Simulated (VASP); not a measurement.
Crystal: SbP.

```xyz
2
Lattice="3.4831 0.0000 0.0000 0.0000 3.4831 0.0000 0.0000 0.0000 3.3903" Properties=species:S:1:pos:R:3 pbc="T T T"
Sb    1.7415    1.7415    1.6951
P     0.0000    0.0000    0.0000
```

* Program: VASP 6.6.1
* Task: relaxation of cell and atoms
* Functional: r2SCAN
* Potentials or basis: VASP PAW PBE potentials, release 64 (Sb, P)
* Cutoff: 600 eV
* k mesh: 6 × 6 × 6
* Occupations: gaussian, width 0.1 eV
* Spin: no spin polarisation

At the start: pressure 0.1 GPa; volume 20.56 Å³/atom.

Problem. How do energy, volume and symmetry change on relaxing?

Solution. Over 8 steps the energy falls by 8.5 meV/atom and the volume is 20.67 Å³/atom (+0.5 %); space group Pm-3m (No. 221, to 0.1 Å) before, P4/mmm (No. 123, to 0.1 Å).

Step by step:
| step | energy change (eV) | largest force (eV/Å) | pressure (GPa) | volume (Å³) |
| --- | --- | --- | --- | --- |
| 1 | 0.0000 | 0.0000 | 0.07 | 41.13 |
| 2 | -0.0038 | 0.0000 | -0.09 | 41.18 |
| 3 | -0.0041 | 0.0000 | -0.12 | 41.20 |
| 4 | -0.0051 | 0.0000 | -0.18 | 41.22 |
| 5 | -0.0103 | 0.0000 | -0.23 | 41.27 |
| 6 | -0.0169 | 0.0000 | -0.25 | 41.34 |
| 7 | -0.0169 | 0.0000 | -0.25 | 41.34 |
| 8 | -0.0169 | 0.0000 | -0.25 | 41.34 |

Final structure:
```xyz
2
Lattice="3.5683 0.0000 0.0000 0.0000 3.5683 0.0000 0.0000 0.0000 3.2468" Properties=species:S:1:pos:R:3 pbc="T T T"
Sb    1.7842    1.7842    1.6234
P     0.0000    0.0000    0.0000
```

Caveat: the PAW data sets were made with another functional, which shifts forces and pressure a little.

The r2SCAN cell relaxation behind this (2 atoms in its input) took 7.5 min of wall time on one MPI rank of Intel Xeon 8259CL. The command was `mpirun -np 1 vasp_std > vasp.out`. The host was shared, so the time is rough.
